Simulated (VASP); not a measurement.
# MnS (Pm-3m) in VASP: notebook

Runs on MnS. Level: LDA+U. Tasks: single point.

Program: VASP 6.6.1. These are calculated values, not measurements. Logs are shortened: lines on timing, memory, paths and dates and some standing lists are left out, and cuts for length are marked.

## (1) The cell of the first run

Symmetry: Pm-3m, No. 221, cubic system. The conventional cell has a = 3.099 Å, b = 3.099 Å, c = 3.099 Å, α = 90.00°, β = 90.00°, γ = 90.00°. Mn (site symmetry m-3m) has 8 S at 2.68 Å and 6 Mn at 3.10 Å within 3.5 Å. S (site symmetry m-3m) has 8 Mn at 2.68 Å and 6 S at 3.10 Å within 3.5 Å.

## (2) Single point, LDA+U, collinear spin, ferromagnetic start

The input, INCAR:

```
SYSTEM = MnS
PREC     = Accurate       ! precision mode
ENCUT    = 500            ! plane-wave cutoff, eV
EDIFF    = 1E-6           ! SCF threshold, eV
ISMEAR   = -1             ! smearing method
SIGMA    = 0.1            ! smearing width, eV
LREAL    = .False.        ! projectors in reciprocal space
LASPH    = .True.         ! aspherical terms in the spheres
NELM     = 200            ! most SCF steps
ALGO     = Normal         ! electronic algorithm
ISIF     = 2              ! what is computed and relaxed
LWAVE    = .False.        ! write WAVECAR
LCHARG   = .True.         ! write CHGCAR
ISPIN    = 2              ! spin polarisation
MAGMOM   = 4.8 4.8 0 0    ! initial moments
LORBIT   = 11             ! projections on sites
LMAXMIX  = 4              ! l up to which the mixer works
LDAU     = .True.         ! DFT+U
LDAUTYPE = 2            
LDAUL    = 2 -1           ! shell
LDAUU    = 6 0            ! U, eV
LDAUJ    = 0 0          
LDAUPRINT= 1            
GGA      = CA             ! functional
LELF     = .True.         ! ELF
LVHAR    = .True.       
NBANDS   = 31             ! bands
GGA_COMPAT= .False.
```

The input, KPOINTS:

```
Automatic mesh
0
Gamma
  7 4 7
  0 0 0
```

The input, POSCAR:

```
MnS
1.0
    3.0990400000      0.0000000000      0.0000000000
    0.0000000000      6.1980800000      0.0000000000
    0.0000000000      0.0000000000      3.0990400000
Mn S
2 2
Direct
    0.5000000000      0.2500000000      0.5000000000
    0.5000000000      0.7500000000      0.5000000000
    0.0000000000      0.0000000000      0.0000000000
    0.0000000000      0.5000000000      0.0000000000
```

Potentials or basis: VASP PAW LDA potentials, release 64 (Mn_pv, S).

The run is started by

```
$ cat potpaw_LDA.64/Mn_pv/POTCAR potpaw_LDA.64/S/POTCAR > POTCAR
$ mpirun -np 1 vasp_std > vasp.out
```

OUTCAR:

```text
SYSTEM = MnS
   PREC = Accurate
   ENCUT = 500
   EDIFF = 1E-6
   ISMEAR = -1
   LREAL = .False.
   LASPH = .True.
   NELM = 200
   ISIF = 2
   ISPIN = 2
   LORBIT = 11
   GGA = CA

 ion  position               nearest neighbor table
   1  0.500  0.250  0.500-   3 2.68   4 2.68   3 2.68   4 2.68   3 2.68   4 2.68   3 2.68   4 2.68
                             2 3.10   2 3.10
   2  0.500  0.750  0.500-   3 2.68   4 2.68   3 2.68   4 2.68   3 2.68   4 2.68   3 2.68   4 2.68
                             1 3.10   1 3.10
   3  0.000  0.000  0.000-   1 2.68   2 2.68   1 2.68   2 2.68   1 2.68   2 2.68   1 2.68   2 2.68

   4  0.000  0.500  0.000-   1 2.68   2 2.68   1 2.68   2 2.68   1 2.68   2 2.68   1 2.68   2 2.68

  LATTYP: Found a simple tetragonal cell.
 ALAT       =     3.0990400000
 C/A-ratio  =     2.0000000000

  Lattice vectors:

 A1 = (  -3.0990400000,   0.0000000000,   0.0000000000)
 A2 = (   0.0000000000,   0.0000000000,   3.0990400000)
 A3 = (   0.0000000000,   6.1980800000,   0.0000000000)

Analysis of symmetry for initial positions (statically):
=====================================================================
 Subroutine PRICEL returns following result:

  LATTYP: Found a simple cubic cell.
 ALAT       =     3.0990400000
[... 12 lines left out ...]
 Subroutine GETGRP returns: Found 16 space group operations
 (whereof 16 operations were pure point group operations)
 out of a pool of 16 trial point group operations.

The static configuration has the point symmetry D_4h.

Analysis of symmetry for dynamics (positions and initial velocities):
=====================================================================
 Subroutine PRICEL returns following result:

  LATTYP: Found a simple cubic cell.
 ALAT       =     3.0990400000
[... 12 lines left out ...]
 Subroutine GETGRP returns: Found 16 space group operations
 (whereof 16 operations were pure point group operations)
 out of a pool of 16 trial point group operations.

The dynamic configuration has the point symmetry D_4h.

Analysis of structural, dynamic, and magnetic symmetry:
=====================================================================
 Subroutine PRICEL returns following result:

  LATTYP: Found a simple cubic cell.
 ALAT       =     3.0990400000
[... 12 lines left out ...]
 Subroutine GETGRP returns: Found 16 space group operations
 (whereof 16 operations were pure point group operations)
 out of a pool of 16 trial point group operations.

The overall configuration has the point symmetry D_4h.

 Subroutine INISYM returns: Found 16 space group operations
 (whereof 16 operations are pure point group operations),
 and found     2 'primitive' translations

----------------------------------------------------------------------------------------

                                     Primitive cell

  volume of cell :      29.7633

  direct lattice vectors                    reciprocal lattice vectors
     3.099040000  0.000000000  0.000000000     0.322680572  0.000000000  0.000000000
     0.000000000  3.099040000  0.000000000     0.000000000  0.322680572  0.000000000
     0.000000000  0.000000000  3.099040000     0.000000000  0.000000000  0.322680572

  length of vectors
     3.099040000  3.099040000  3.099040000     0.322680572  0.322680572  0.322680572

[... 129 lines left out ...]
 -0.0000  0.9525 -0.0000  0.0000  0.0000
 -0.0000 -0.0000  0.9307  0.0000 -0.0001
  0.0000  0.0000  0.0000  0.9520 -0.0000
 -0.0000  0.0000 -0.0001 -0.0000  0.9306

spin component  2

  0.0617 -0.0000  0.0000 -0.0000  0.0000
 -0.0000  0.0617  0.0000 -0.0000 -0.0000
  0.0000  0.0000  0.0278 -0.0000 -0.0003
 -0.0000 -0.0000 -0.0000  0.0618  0.0000
  0.0000 -0.0000 -0.0003  0.0000  0.0275

 occupancies and eigenvectors

  o =  0.0273  v =  0.0000  0.0000  0.0000  0.0000  0.0000 -0.0000 -0.0000  0.5000 -0.0000  0.8660      0.0000  0.0000  0.0000  0.0000  0.0000  0.0000  0.0000  0.0000  0.0000  0.0000
  o =  0.0280  v =  0.0000  0.0000  0.0000  0.0000  0.0000  0.0000 -0.0000  0.8660  0.0000 -0.5000      0.0000  0.0000  0.0000  0.0000  0.0000  0.0000  0.0000  0.0000  0.0000  0.0000
  o =  0.0617  v =  0.0000  0.0000  0.0000  0.0000  0.0000 -0.0039 -1.0000 -0.0000 -0.0000 -0.0000      0.0000  0.0000  0.0000  0.0000  0.0000  0.0000  0.0000  0.0000  0.0000  0.0000
  o =  0.0617  v =  0.0000  0.0000  0.0000  0.0000  0.0000  1.0000 -0.0039  0.0000  0.0000  0.0000      0.0000  0.0000  0.0000  0.0000  0.0000  0.0000  0.0000  0.0000  0.0000  0.0000
  o =  0.0618  v =  0.0000  0.0000  0.0000  0.0000  0.0000  0.0000  0.0000  0.0000 -1.0000 -0.0000      0.0000  0.0000  0.0000  0.0000  0.0000  0.0000  0.0000  0.0000  0.0000  0.0000
  o =  0.9305  v =  0.0000  0.0000 -0.5000 -0.0000 -0.8660  0.0000  0.0000  0.0000  0.0000  0.0000      0.0000  0.0000  0.0000  0.0000  0.0000  0.0000  0.0000  0.0000  0.0000  0.0000
  o =  0.9308  v =  0.0000 -0.0000  0.8660  0.0000 -0.5000  0.0000  0.0000  0.0000  0.0000  0.0000      0.0000  0.0000  0.0000  0.0000  0.0000  0.0000  0.0000  0.0000  0.0000  0.0000
  o =  0.9520  v =  0.0000 -0.0000 -0.0000  1.0000  0.0000  0.0000  0.0000  0.0000  0.0000  0.0000      0.0000  0.0000  0.0000  0.0000  0.0000  0.0000  0.0000  0.0000  0.0000  0.0000
  o =  0.9525  v =  1.0000  0.0000  0.0000  0.0000  0.0000  0.0000  0.0000  0.0000  0.0000  0.0000      0.0000  0.0000  0.0000  0.0000  0.0000  0.0000  0.0000  0.0000  0.0000  0.0000
  o =  0.9525  v =  0.0000  1.0000  0.0000  0.0000 -0.0000  0.0000  0.0000  0.0000  0.0000  0.0000      0.0000  0.0000  0.0000  0.0000  0.0000  0.0000  0.0000  0.0000  0.0000  0.0000

atom =   2  type =  1  l = 2

 onsite density matrix

spin component  1

  0.9525 -0.0000 -0.0000  0.0000 -0.0000
 -0.0000  0.9525 -0.0000  0.0000 -0.0000
 -0.0000 -0.0000  0.9307  0.0000 -0.0001
  0.0000  0.0000  0.0000  0.9520 -0.0000
 -0.0000 -0.0000 -0.0001 -0.0000  0.9306

spin component  2

  0.0617  0.0000  0.0000  0.0000  0.0000
  0.0000  0.0617  0.0000 -0.0000  0.0000
  0.0000  0.0000  0.0278  0.0000 -0.0003
  0.0000 -0.0000  0.0000  0.0618  0.0000
  0.0000  0.0000 -0.0003  0.0000  0.0275

 occupancies and eigenvectors

  o =  0.0273  v =  0.0000  0.0000  0.0000  0.0000  0.0000  0.0000 -0.0000 -0.5000  0.0000 -0.8660      0.0000  0.0000  0.0000  0.0000  0.0000  0.0000  0.0000  0.0000  0.0000  0.0000
  o =  0.0280  v =  0.0000  0.0000  0.0000  0.0000  0.0000 -0.0000  0.0000  0.8660  0.0000 -0.5000      0.0000  0.0000  0.0000  0.0000  0.0000  0.0000  0.0000  0.0000  0.0000  0.0000
  o =  0.0617  v =  0.0000  0.0000  0.0000  0.0000  0.0000  0.0182 -0.9998  0.0000 -0.0000  0.0000      0.0000  0.0000  0.0000  0.0000  0.0000  0.0000  0.0000  0.0000  0.0000  0.0000
  o =  0.0617  v =  0.0000  0.0000  0.0000  0.0000  0.0000  0.9998  0.0182  0.0000 -0.0000  0.0000      0.0000  0.0000  0.0000  0.0000  0.0000  0.0000  0.0000  0.0000  0.0000  0.0000
  o =  0.0618  v =  0.0000  0.0000  0.0000  0.0000  0.0000  0.0000 -0.0000 -0.0000  1.0000  0.0000      0.0000  0.0000  0.0000  0.0000  0.0000  0.0000  0.0000  0.0000  0.0000  0.0000
  o =  0.9305  v =  0.0000 -0.0000  0.5000 -0.0000  0.8660  0.0000  0.0000  0.0000  0.0000  0.0000      0.0000  0.0000  0.0000  0.0000  0.0000  0.0000  0.0000  0.0000  0.0000  0.0000
  o =  0.9308  v =  0.0000  0.0000 -0.8660  0.0000  0.5000  0.0000  0.0000  0.0000  0.0000  0.0000      0.0000  0.0000  0.0000  0.0000  0.0000  0.0000  0.0000  0.0000  0.0000  0.0000
  o =  0.9520  v =  0.0000  0.0000  0.0000  1.0000  0.0000  0.0000  0.0000  0.0000  0.0000  0.0000      0.0000  0.0000  0.0000  0.0000  0.0000  0.0000  0.0000  0.0000  0.0000  0.0000
  o =  0.9525  v =  1.0000  0.0000  0.0000  0.0000  0.0000  0.0000  0.0000  0.0000  0.0000  0.0000      0.0000  0.0000  0.0000  0.0000  0.0000  0.0000  0.0000  0.0000  0.0000  0.0000
  o =  0.9525  v =  0.0000  1.0000  0.0000 -0.0000  0.0000  0.0000  0.0000  0.0000  0.0000  0.0000      0.0000  0.0000  0.0000  0.0000  0.0000  0.0000  0.0000  0.0000  0.0000  0.0000

 number of electron      37.9999954 magnetization       9.5887405

 Free energy of the ion-electron system (eV)
  ---------------------------------------------------
  ext. energy  EPLUGINS =         0.00000000
  ---------------------------------------------------
  free energy    TOTEN  =       -24.17360514 eV

  energy without entropy =      -24.12900579  energy(sigma->0) =      -24.15130547

 E-fermi :   8.7937     XC(G=0): -11.8904

 val. band max:        8.7933293280   @ k =   0.4286   0.0000   0.2857
 cond. band min:       8.8069695438   @ k =   0.4286   0.5000   0.0000
 fundamental gap:      0.0136402159
 Fermi energy:         8.7937489795

 spin component 1

 k-point     1 :       0.0000    0.0000    0.0000
  band No.  band energies     occupation
      1     -41.9868      1.00000
      2     -41.9485      1.00000
      3     -41.9467      1.00000
      4     -41.9467      1.00000
      5     -41.9435      1.00000
      6     -41.9435      1.00000
[... 1625 lines left out ...]
     30      18.6156      0.00000
     31      18.6940      0.00000

 [... further k-points ...]
[... 5 lines left out ...]
  --------------------------------------------------------------------------------------
  -------------------------------------------------------------------------------------
  Total        3.8749219      4.0713342      3.8749219      0.0000000      0.0000000      0.0000000
  in kB      104.2946415    109.5811351    104.2946415      0.0000000      0.0000000      0.0000000
  external PRESSURE =     106.0568060 kB  Pullay stress =       0.0000000 kB

 VOLUME and BASIS-vectors are now :
 -----------------------------------------------------------------------------
  energy-cutoff  :      500.00
  volume of cell :       59.53
      direct lattice vectors                 reciprocal lattice vectors
     3.099040000  0.000000000  0.000000000     0.322680572  0.000000000  0.000000000
     0.000000000  6.198080000  0.000000000     0.000000000  0.161340286  0.000000000
     0.000000000  0.000000000  3.099040000     0.000000000  0.000000000  0.322680572

 POSITION                                       TOTAL-FORCE (eV/Angst)
 -----------------------------------------------------------------------------------
      1.54952      1.54952      1.54952        -0.000000      0.000000     -0.000000
      1.54952      4.64856      1.54952        -0.000000     -0.000000     -0.000000
      0.00000      0.00000      0.00000         0.000000      0.000000      0.000000
      0.00000      3.09904      0.00000         0.000000      0.000000      0.000000
 -----------------------------------------------------------------------------------
    total drift:                                0.000000     -0.000000     -0.000000

  FREE ENERGIE OF THE ION-ELECTRON SYSTEM (eV)
  ---------------------------------------------------
  free  energy   TOTEN  =       -24.1736051394 eV

  energy  without entropy=      -24.1290057923  energy(sigma->0) =      -24.15130547

 total charge

# of ion       s       p       d       tot
------------------------------------------
    1        0.233   6.183   4.939  11.356
    2        0.233   6.183   4.939  11.356
    3        1.353   2.421   0.000   3.774
    4        1.353   2.421   0.000   3.774
--------------------------------------------------
tot          3.174  17.208   9.879  30.260

 magnetization (x)

# of ion       s       p       d       tot
------------------------------------------
    1        0.012   0.031   4.466   4.509
    2        0.012   0.031   4.466   4.509
    3        0.022   0.038   0.000   0.059
    4        0.022   0.038   0.000   0.059
--------------------------------------------------
tot          0.068   0.137   8.932   9.137
```

It took 2 min on 1 thread of Intel Xeon 8481C, shared host; peak memory 0.2 GiB.

Results:

```yaml
Free_energy: -24.1736 eV
Pressure: 10.6 GPa
Net_moment: 9.59 μB per cell
Site_moments: Mn +4.51; S +0.06 μB
Valence_electrons_inside_the_program's_atomic_spheres: Mn 11.36; S 3.77
```

Stress tensor (GPa, compression positive):
```
10.43  0.00  0.00
 0.00 10.96  0.00
 0.00  0.00 10.43
```

Eigenvalues of the final occupation matrices:
```csv
site,spin,trace,eigenvalues
site 1 d,1,4.72,0.93 0.93 0.95 0.95 0.95
site 1 d,2,0.24,0.03 0.03 0.06 0.06 0.06
site 2 d,1,4.72,0.93 0.93 0.95 0.95 0.95
site 2 d,2,0.24,0.03 0.03 0.06 0.06 0.06
```

Caveat: the cell stands under pressure; the run started ferromagnetic, and an antiferromagnetic order may lie lower in energy.

## (3) Single point, LDA+U, collinear spin, antiferromagnetic start

The input, INCAR:

```
SYSTEM = MnS
  ALGO = Normal
  EDIFF = 1E-6
  ENCUT = 500
  GGA_COMPAT = .False.
  ISIF = 2
  ISMEAR = -1
  ISPIN = 2
  LASPH = .True.
  LCHARG = .True.
  LDAU = .True.
  LDAUJ = 0 0
  LDAUL = 2 -1
  LDAUPRINT = 1
  LDAUTYPE = 2
  LDAUU = 6 0
  LELF = .True.
  LMAXMIX = 4
  LORBIT = 11
  LREAL = .False.
  LVHAR = .True.
  LWAVE = .False.
  MAGMOM = 4.8 -4.8 0 0
  NBANDS = 31
  NELM = 200
  PREC = Accurate
  SIGMA = 0.1
```

The input, KPOINTS:

```
k-points
0
Gamma
  7 4 7
  0 0 0
```

POSCAR is that of step 2.

Potentials or basis: VASP PAW LDA potentials, release 64 (Mn_pv, S).

The run is started by

```
$ cat potpaw_LDA.64/Mn_pv/POTCAR potpaw_LDA.64/S/POTCAR > POTCAR
$ mpirun -np 1 vasp_std > vasp.out
```

Wall time 92 s (1 thread of Intel Xeon 8481C, shared host); peak memory 0.2 GiB.

It converged, with:

```yaml
Free_energy: -24.3750 eV
Pressure: 8.6 GPa
Band_gap_on_the_k_mesh: zero (filled and empty bands overlap)
Net_moment: 0.00 μB per cell
Site_moments: Mn +4.45, -4.45; S +0.00 μB
Valence_electrons_inside_the_program's_atomic_spheres: Mn 11.37; S 3.77
```

Stress tensor (GPa, compression positive):
```
8.48 0.00 0.00
0.00 8.79 0.00
0.00 0.00 8.48
```

Levels at points of the mesh, in eV from the Fermi level:
Spin up:
```
           k point  band 15  band 16  band 17  band 18  band 19  band 20  band 21  band 22  band 23  band 24
(0.00, 0.00, 0.00)    -1.59    -1.59    -1.59    -0.62    -0.62     0.88     1.96     2.02     3.38     4.03
(0.00, 0.50, 0.00)    -4.24    -1.57    -1.57    -0.62    -0.62     0.86     2.01     3.38     3.53     3.69
```
Spin down:
```csv
k point,band 15,band 16,band 17,band 18,band 19,band 20,band 21,band 22,band 23,band 24
"(0.00, 0.00, 0.00)",-1.59,-1.59,-1.59,-0.62,-0.62,0.88,1.96,2.02,3.38,4.03
"(0.00, 0.50, 0.00)",-4.24,-1.57,-1.57,-0.62,-0.62,0.86,2.01,3.38,3.53,3.69
```

Eigenvalues of the final occupation matrices:
```tsv
site	spin	trace	eigenvalues
site 1 d	1	4.70	0.92 0.93 0.95 0.95 0.95
site 1 d	2	0.27	0.02 0.03 0.07 0.07 0.07
site 2 d	1	0.27	0.02 0.03 0.07 0.07 0.07
site 2 d	2	4.70	0.92 0.93 0.95 0.95 0.95
```

Caveat: the cell stands under pressure; the antiferromagnetic order is the one typed at the start, and another may lie lower.

The gap in the log of VASP goes by the Fermi energy; the results here count the filled bands.